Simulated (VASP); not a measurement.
Here is a VASP 6.6.1 calculation.

File INCAR:

```
  ALGO = Normal
  EDIFF = 1E-6
  ENCUT = 700
  GGA = PE
  GGA_COMPAT = False
  ISIF = 2
  ISMEAR = -5
  IVDW = 12
  LASPH = True
  LCHARG = False
  LDAU = True
  LDAUJ = 0 0
  LDAUL = 2 -1
  LDAUPRINT = 1
  LDAUTYPE = 2
  LDAUU = 2 0
  LMAXMIX = 4
  LREAL = False
  LWAVE = False
  NBANDS = 22
  NELM = 200
  PREC = Accurate
  SIGMA = 0.1
```

File KPOINTS:

```
k-points
0
Gamma
  8 8 4
```

File POSCAR:

```
Ta2N
1.0
    3.1128615060      0.0000000000      0.0000000000
   -1.5564307530      2.6958171426      0.0000000000
    0.0000000000      0.0000000000      4.8698410000
Ta N
2 1
Direct
    0.3215630000      0.6589530000      0.2667060000
    0.6615980000      0.3327620000      0.7443190000
    0.0003230000      0.0052880000      0.0034860000
```

Potentials or basis: VASP PAW PBE potentials, release 64 (Ta_sv_GW, N).

Command:

```bash
$ cat potpaw_PBE.64/Ta_sv_GW/POTCAR potpaw_PBE.64/N/POTCAR > POTCAR
$ mpirun -np 1 vasp_std > vasp.out
```

Question: What does it give for the band gap on the k mesh?

Answer: Zero (an odd number of electrons rules out a gap without spin polarisation).

Question: What does it give for the pressure?

Answer: -3.1 GPa.

Question: Predict the dispersion energy per atom.

Answer: -0.514 eV.

Forces in eV/Å, atoms in the order of the input:
```
Ta   0.064  0.211 -0.718
Ta   0.046  0.046  0.587
N   -0.110 -0.256  0.131
```

Caveat: the cell differs from its parent crystal (atoms moved at random); the cell stands under tension; spin-orbit coupling is left out, which moves the levels of the heavy elements; U without spin polarisation on a metal has little footing; tetrahedron occupations give inexact forces and stress in metals.

Run time: the PBE+D3(BJ)+U single point behind this (3 atoms in its input) took 2.5 min of wall time on one MPI rank of Intel Xeon Platinum 8375C (Ice Lake). The host was shared with other jobs, which can slow a run.
